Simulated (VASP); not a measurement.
# AlN (P6_3mc) in VASP: single point with PBE

Aim: the single point of AlN with PBE.

All numbers are computed with VASP 6.6.1; they aren't measurements. Logs are shortened: lines on timing, memory, paths and dates and some standing lists are left out, and cuts for length are marked.

### 1 The cell of the first run

It takes space group P6_3mc (No. 186, hexagonal). Conventional cell: a = 3.113 Å, b = 3.113 Å, c = 4.981 Å, α = 90.00°, β = 90.00°, γ = 120.00°. Within 2.5 Å of Al (site symmetry 3m) lie 4 N at 1.89 Å. N (site symmetry 3m) has 4 Al at 1.89 Å within 2.5 Å.

### 2 Single point, PBE

File INCAR:

```
SYSTEM = AlN
PREC = Accurate ; ENCUT = 600
EDIFF = 1E-6 ; ISMEAR = 0
SIGMA = 0.01 ; LREAL = .FALSE.
LASPH = .TRUE. ; NELM = 120
ALGO = Normal ; ISIF = 2
LWAVE = .FALSE. ; LCHARG = .FALSE.
GGA = PE ; NBANDS = 16
GGA_COMPAT = .FALSE.
```

File KPOINTS:

```
regular mesh
0
G
  6 6 4
  0 0 0
```

File POSCAR:

```
AlN
1.0
    3.1130000000      0.0000000000      0.0000000000
   -1.5565000000      2.6959370800      0.0000000000
    0.0000000000      0.0000000000      4.9810000000
Al N
2 2
Direct
    0.3333333300      0.6666666700      0.0000000000
    0.6666666700      0.3333333300      0.5000000000
    0.3333333300      0.6666666700      0.3800000000
    0.6666666700      0.3333333300      0.8800000000
```

Potentials or basis: VASP PAW PBE potentials, release 64 (Al, N).

Started as:

```bash
cat potpaw_PBE.64/Al/POTCAR potpaw_PBE.64/N/POTCAR > POTCAR
mpirun -np 1 vasp_std > vasp.out
```

OUTCAR:

```text
SYSTEM = AlN
   PREC = Accurate
   ENCUT = 600
   EDIFF = 1E-6
   ISMEAR = 0
   LREAL = .FALSE.
   LASPH = .TRUE.
   NELM = 120
   ISIF = 2
   GGA = PE

 ion  position               nearest neighbor table
   1  0.333  0.667  0.000-   3 1.89   4 1.89   4 1.89   4 1.89   2 3.07   2 3.07   2 3.07   2 3.07
                             2 3.07   2 3.07
   2  0.667  0.333  0.500-   4 1.89   3 1.89   3 1.89   3 1.89   1 3.07   1 3.07   1 3.07   1 3.07
                             1 3.07   1 3.07
   3  0.333  0.667  0.380-   1 1.89   2 1.89   2 1.89   2 1.89
   4  0.667  0.333  0.880-   2 1.89   1 1.89   1 1.89   1 1.89

  LATTYP: Found a hexagonal cell.
 ALAT       =     3.1130000000
 C/A-ratio  =     1.6000642467

  Lattice vectors:

 A1 = (   3.1130000000,   0.0000000000,   0.0000000000)
 A2 = (  -1.5565000000,   2.6959370800,   0.0000000000)
 A3 = (   0.0000000000,   0.0000000000,   4.9810000000)

Analysis of symmetry for initial positions (statically):
=====================================================================
 Subroutine PRICEL returns:
 Original cell was already a primitive cell.

 Routine SETGRP: Setting up the symmetry group for a
 hexagonal supercell.

 Subroutine GETGRP returns: Found 12 space group operations
 (whereof  6 operations were pure point group operations)
 out of a pool of 24 trial point group operations.

The static configuration has the point symmetry C_3v.
 The point group associated with its full space group is C_6v.

Analysis of symmetry for dynamics (positions and initial velocities):
=====================================================================
 Subroutine PRICEL returns:
 Original cell was already a primitive cell.

 Routine SETGRP: Setting up the symmetry group for a
 hexagonal supercell.

 Subroutine GETGRP returns: Found 12 space group operations
 (whereof  6 operations were pure point group operations)
 out of a pool of 24 trial point group operations.

The dynamic configuration has the point symmetry C_3v.
 The point group associated with its full space group is C_6v.

 Subroutine INISYM returns: Found 12 space group operations
 (whereof  6 operations are pure point group operations),
 and found     1 'primitive' translations

----------------------------------------------------------------------------------------

                                     Primitive cell

  volume of cell :      41.8028

  direct lattice vectors                    reciprocal lattice vectors
     3.113000000  0.000000000  0.000000000     0.321233537  0.185464269  0.000000000
    -1.556500000  2.695937080  0.000000000     0.000000000  0.370928538  0.000000000
     0.000000000  0.000000000  4.981000000     0.000000000  0.000000000  0.200762899

  length of vectors
     3.113000000  3.112999998  4.981000000     0.370928538  0.370928538  0.200762899

  position of ions in fractional coordinates (direct lattice)
     0.333333330  0.666666670  0.000000000
     0.666666670  0.333333330  0.500000000
     0.333333330  0.666666670  0.380000000
     0.666666670  0.333333330  0.880000000

  ion indices of the primitive-cell ions
   primitive index   ion index
                 1           1
                 2           2
                 3           3
                 4           4

----------------------------------------------------------------------------------------

 KPOINTS: regular mesh

Automatic generation of k-mesh.
 Grid dimensions read from file:
 generate k-points for:    6    6    4

 Generating k-lattice:

  Cartesian coordinates                     Fractional coordinates (reciprocal lattice)
     0.053538923  0.030910712  0.000000000     0.166666667 -0.000000000  0.000000000
     0.000000000  0.061821423  0.000000000     0.000000000  0.166666667  0.000000000
     0.000000000  0.000000000  0.050190725     0.000000000  0.000000000  0.250000000

  Length of vectors
     0.061821423  0.061821423  0.050190725

  Shift w.r.t. Gamma in fractional coordinates (k-lattice)
     0.000000000  0.000000000  0.000000000

 Subroutine IBZKPT returns following result:
 ===========================================

 Found     21 irreducible k-points:

 Following reciprocal coordinates:
            Coordinates               Weight
  0.000000  0.000000  0.000000      1.000000
  0.166667  0.000000  0.000000      6.000000
  0.333333  0.000000  0.000000      6.000000
  0.500000  0.000000  0.000000      3.000000
  0.166667  0.166667  0.000000      6.000000
  0.333333  0.166667  0.000000     12.000000
[... 13 lines left out ...]
  0.333333  0.166667  0.500000     12.000000
  0.333333  0.333333  0.500000      2.000000
   k-points           NKPTS =     21   k-points in BZ     NKDIM =     21   number of bands    NBANDS=     16
   number of dos      NEDOS =    301   number of ions     NIONS =      4
   total plane-waves  NPLWV =  31360
   dimension x,y,z NGX =    28 NGY =   28 NGZ =   40
   dimension x,y,z NGXF=    56 NGYF=   56 NGZF=   80
   ions per type =               2   2
   NGX,Y,Z   is equivalent  to a cutoff of  14.95, 14.95, 13.35 a.u.
   NGXF,Y,Z  is equivalent  to a cutoff of  29.91, 29.91, 26.70 a.u.
 SYSTEM =  AlN
   PREC   = accura    normal or accurate (medium, high low for compatibility)
   ISTART =      0    job   : 0-new  1-cont  2-samecut
   ICHARG =      2    charge: 1-file 2-atom 10-const
   ISPIN  =      1    spin polarized calculation?
   LNONCOLLINEAR =      F non collinear calculations
   LSORBIT =      F    spin-orbit coupling
   LASPH  =      T    aspherical Exc in radial PAW
   ENCUT  =  600.0 eV  44.10 Ry    6.64 a.u.   6.22  6.22  9.95*2*pi/ulx,y,z
   NELM   =    120;   NELMIN=  2; NELMDL= -5     # of ELM steps
   EDIFF  = 0.1E-05   stopping-criterion for ELM
   LREAL  =      F    real-space projection
   EDIFFG = 0.1E-04   stopping-criterion for IOM
   NSW    =      0    number of steps for IOM
   IBRION =     -1    ionic relax: 0-MD 1-quasi-New 2-CG
   NFREE  =      0    steps in history (QN), initial steepest desc. (CG)
   ISIF   =      2    stress and relaxation
   ISYM   =      2    0-nonsym 1-usesym 2-fastsym
   POTIM  = 0.5000    time-step for ionic-motion
   TEBEG  =    0.0;   TEEND  =   0.0 temperature during run
   PSTRESS=    0.0 pullay stress
   NELECT =      16.0000    total number of electrons
   NUPDOWN=      -1.0000    fix difference up-down
   EMIN   =  10.00;   EMAX   =-10.00  energy-range for DOS
   EFERMI =   0.00;   METHOD = LEGACY
   ISMEAR =     0;   SIGMA  =   0.01  broadening in eV -4-tet -1-fermi 0-gaus
   EFERMI_NEDOS =   21; number of points for ismear=-14 and -15
   IALGO  =     38    algorithm
   IMIX   =      4    mixing-type and parameters
     AMIX     =   0.40;   BMIX     =  1.00
     AMIX_MAG =   1.60;   BMIX_MAG =  1.00
  volume/ion in A,a.u.               =      10.45        70.52
  Fermi-wavevector in a.u.,A,eV,Ry     =   1.188629  2.246183 19.222843  1.412839
  Thomas-Fermi vector in A             =   2.324754
   LORBIT       =      0    0 simple, 1 ext, 2 COOP (PROOUT), +10 PAW based schemes
   GGA     = PE    functional components
   LHFCALC =     F    Hartree Fock is set to
   AEXX    =    0.0000 exact exchange contribution
   IVDW    =     0    specifies the selected vdW correction
   LEPSILON=     F    determine dielectric tensor
   LRPA    =     F    only Hartree local field effects (RPA)
 non-spin polarized calculation
 Gauss-broadening in eV      SIGMA  =   0.01
  energy-cutoff  :      600.00
  volume of cell :       41.80
 maximum number of plane-waves:      1412
 NGX is ok and might be reduce to    28

 number of electron      16.0000000 magnetization

 Free energy of the ion-electron system (eV)
  ---------------------------------------------------
  ext. energy  EPLUGINS =         0.00000000
  ---------------------------------------------------
  free energy    TOTEN  =       -29.77301815 eV

  energy without entropy =      -29.77301815  energy(sigma->0) =      -29.77301815

 E-fermi :   6.1803     XC(G=0): -10.9067

 val. band max:        6.1220414996   @ k =   0.0000   0.0000   0.0000
 cond. band min:      10.3455865115   @ k =   0.0000   0.0000   0.0000
 fundamental gap:      4.2235450119
 Fermi energy:         6.1803359549

 k-point     1 :       0.0000    0.0000    0.0000
  band No.  band energies     occupation
      1      -9.0376      2.00000
      2      -6.8892      2.00000
      3       0.1486      2.00000
      4       5.2904      2.00000
      5       5.2904      2.00000
      6       5.9425      2.00000
[... 8 lines left out ...]
     15      19.2859      0.00000
     16      19.2859      0.00000

 k-point     2 :       0.1667    0.0000    0.0000
  band No.  band energies     occupation
      1      -8.6915      2.00000
      2      -6.7028      2.00000
      3       0.5638      2.00000
      4       3.8711      2.00000
      5       4.6533      2.00000
      6       4.8980      2.00000
[... 8 lines left out ...]
     15      18.5087      0.00000
     16      18.9259      0.00000

 k-point     3 :       0.3333    0.0000    0.0000
  band No.  band energies     occupation
      1      -7.7985      2.00000
      2      -6.3731      2.00000
      3       1.6444      2.00000
      4       1.7171      2.00000
      5       2.8318      2.00000
      6       4.3080      2.00000
[... 8 lines left out ...]
     15      18.2451      0.00000
     16      20.5344      0.00000

 k-point     4 :       0.5000    0.0000    0.0000
  band No.  band energies     occupation
      1      -7.0762      2.00000
      2      -6.3809      2.00000
      3       0.7036      2.00000
      4       1.9904      2.00000
      5       2.7919      2.00000
      6       4.0621      2.00000
[... 8 lines left out ...]
     15      18.9795      0.00000
     16      21.3153      0.00000
[... 267 lines left out ...]
 k-point    19 :       0.1667    0.1667    0.5000
  band No.  band energies     occupation
      1      -7.3431      2.00000
      2      -7.3431      2.00000
      3       1.9316      2.00000
      4       1.9316      2.00000
      5       4.3175      2.00000
      6       4.3175      2.00000
[... 8 lines left out ...]
     15      19.0829      0.00000
     16      19.0829      0.00000

 k-point    20 :       0.3333    0.1667    0.5000
  band No.  band energies     occupation
      1      -6.7225      2.00000
      2      -6.7225      2.00000
      3       0.9927      2.00000
      4       0.9927      2.00000
      5       3.5246      2.00000
      6       3.5246      2.00000
[... 8 lines left out ...]
     15      19.6023      0.00000
     16      19.6023      0.00000

 k-point    21 :       0.3333    0.3333    0.5000
  band No.  band energies     occupation
      1      -6.4983      2.00000
      2      -6.4983      2.00000
      3       1.3089      2.00000
      4       1.3089      2.00000
      5       2.2949      2.00000
      6       2.2949      2.00000
[... 8 lines left out ...]
     15      19.9841      0.00000
     16      19.9841      0.00000

------------------------ aborting loop because EDIFF is reached ----------------------------------------

  FORCE on cell =-STRESS in cart. coord.  units (eV):
  Direction    XX          YY          ZZ          XY          YZ          ZX
  --------------------------------------------------------------------------------------
  -------------------------------------------------------------------------------------
  Total        0.7296150      0.7296150      1.1544224      0.0000000      0.0000000      0.0000000
  in kB       27.9639769     27.9639769     44.2455829      0.0000000      0.0000000      0.0000000
  external PRESSURE =      33.3911789 kB  Pullay stress =       0.0000000 kB

 VOLUME and BASIS-vectors are now :
 -----------------------------------------------------------------------------
  energy-cutoff  :      600.00
  volume of cell :       41.80
      direct lattice vectors                 reciprocal lattice vectors
     3.113000000  0.000000000  0.000000000     0.321233537  0.185464269  0.000000000
    -1.556500000  2.695937080  0.000000000     0.000000000  0.370928538  0.000000000
     0.000000000  0.000000000  4.981000000     0.000000000  0.000000000  0.200762899

 POSITION                                       TOTAL-FORCE (eV/Angst)
 -----------------------------------------------------------------------------------
     -0.00000      1.79729      0.00000        -0.000000      0.000000     -0.130110
      1.55650      0.89865      2.49050         0.000000      0.000000     -0.130110
     -0.00000      1.79729      1.89278        -0.000000      0.000000      0.130110
      1.55650      0.89865      4.38328         0.000000     -0.000000      0.130110
 -----------------------------------------------------------------------------------
    total drift:                               -0.000009      0.000005      0.000403

  FREE ENERGIE OF THE ION-ELECTRON SYSTEM (eV)
  ---------------------------------------------------
  free  energy   TOTEN  =       -29.7730181521 eV

  energy  without entropy=      -29.7730181521  energy(sigma->0) =      -29.77301815
```

It took 24 s on 1 thread of Intel Xeon (Emerald Rapids), shared host; peak memory 0.17 GiB.

What came out:

```yaml
Free_energy: -29.7730 eV
Pressure: 3.3 GPa
Largest_force: 0.130 eV/Å
Band_gap_on_the_k_mesh: 4.22 eV
```

Forces in eV/Å, atoms in the order of the input:
```
Al   0.000  0.000 -0.130
Al   0.000  0.000 -0.130
N    0.000  0.000  0.130
N    0.000  0.000  0.130
```

Caveat: the cell stands under pressure.
